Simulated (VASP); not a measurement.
Bi2IO4F:

```
Bi F I O
1.0
     3.71532    0.00000    0.00000
     0.00000    3.71532    0.00000
     0.00000    0.00000    9.10506
Bi F I O
2 1 1 4
Direct
  0.50000 0.50000 0.74140
  0.50000 0.50000 0.25860
  0.00000 0.00000 0.00000
  0.00000 0.00000 0.50000
  0.50000 0.00000 0.85800
  0.00000 0.50000 0.85800
  0.50000 0.00000 0.14200
  0.00000 0.50000 0.14200
```

Base run:

- Program: VASP 6.6.1
- Functional: PBE
- Dispersion: D3(BJ)
- Potentials or basis: VASP PAW PBE potentials, release 64 (Bi_d, F, I, O)
- Cutoff: 600 eV
- k mesh: 5 × 5 × 2
- Occupations: methfessel-paxton, width 0.1259 eV
- Spin: no spin polarisation

Its results: band gap on the k mesh zero (bands 34 and 35 overlap by 0.12 eV); pressure 11.7 GPa; largest force 0.147 eV/Å.

The run is repeated on the same cell with these changes: dispersion from D3(BJ) to none. What comes out?

Band gap on the k mesh zero (bands 34 and 35 overlap by 0.12 eV); pressure 14.1 GPa; largest force 0.146 eV/Å.

Dispersion adds attraction, which lowers the pressure at fixed volume and, as a term added to the energy, leaves the levels alone.

Caveats: spin-orbit coupling is left out, which moves the levels of the heavy elements; the stress differs along the axes, from 8 to 13 GPa (at least some runs); the stress differs along the axes, from 11 to 16 GPa (at least some runs).

Wall times with 8 atoms in the input: PBE+D3(BJ) single point, 2.3 min; PBE single point, 2.7 min. They ran on one MPI rank of Intel Xeon 8481C. Launch command: `mpirun -np 1 vasp_std > vasp.out`. This isn't a like-for-like benchmark. The hosts were shared, so the times are rough.
